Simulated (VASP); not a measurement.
Write the native input for VASP 6.6.1 that does the following.

```
Task                   : relaxation of cell and atoms
Functional             : LDA
Potentials or basis    : VASP PAW LDA potentials, release 64 (Si)
Cutoff                 : 500 eV
k mesh                 : 16 × 16 × 16
Occupations            : fermi-dirac, width 0.1 eV
Spin                   : no spin polarisation
Dipole correction      : no
Further INCAR settings : ALGO = Normal; EDIFF = 1e-07; IBRION = 2; EDIFFG = -0.005; NSW = 60; ISIF = 3
```

The structure of Si lies in POSCAR:

```
Si
1.0
    2.5853216280      0.0000000000      0.0000000000
    0.0000000000      2.5853216280      0.0000000000
    0.0000000000      0.0000000000      2.5853216280
Si
1
Direct
    0.0000000000      0.0000000000      0.0000000000
```

This isn't the form of Si at room conditions, which is diamond.

These files were run (other wordings do the same):

INCAR

```
PREC = Accurate
ENCUT = 500
EDIFF = 1E-7
ISMEAR = -1
SIGMA = 0.1
LREAL = False
LASPH = True
NELM = 120
ALGO = Normal
ISIF = 3
LWAVE = False
LCHARG = False
GGA = CA
IBRION = 2
NSW = 60
EDIFFG = -0.005
GGA_COMPAT = False
NELMIN = 4
```

KPOINTS

```
Automatic mesh
0
Gamma
  16 16 16
```

Potentials or basis: VASP PAW LDA potentials, release 64 (Si).

Launch:

```console
$ cat potpaw_LDA.64/Si/POTCAR > POTCAR
$ mpirun -np 1 vasp_std > vasp.out
```

It gave:

The relaxed volume is 15.64 Å³/atom. The relaxed cell is a = 2.501 Å, b = 2.501 Å, c = 2.501 Å, α = 90.00°, β = 90.00°, γ = 90.00°. The space group after relaxing (to 0.1 Å) is Pm-3m (No. 221) and the energy gained by relaxing is 48.5 meV/atom. The ionic steps are 3. The pressure after relaxing is 0.0 GPa and the band gap on the k mesh is zero (bands 2 and 3 overlap by 10.44 eV).

Wall time 19 s on 1 thread of Intel(R) Xeon(R) Processor (Emerald Rapids) (shared host), peak memory 0.12 GiB.
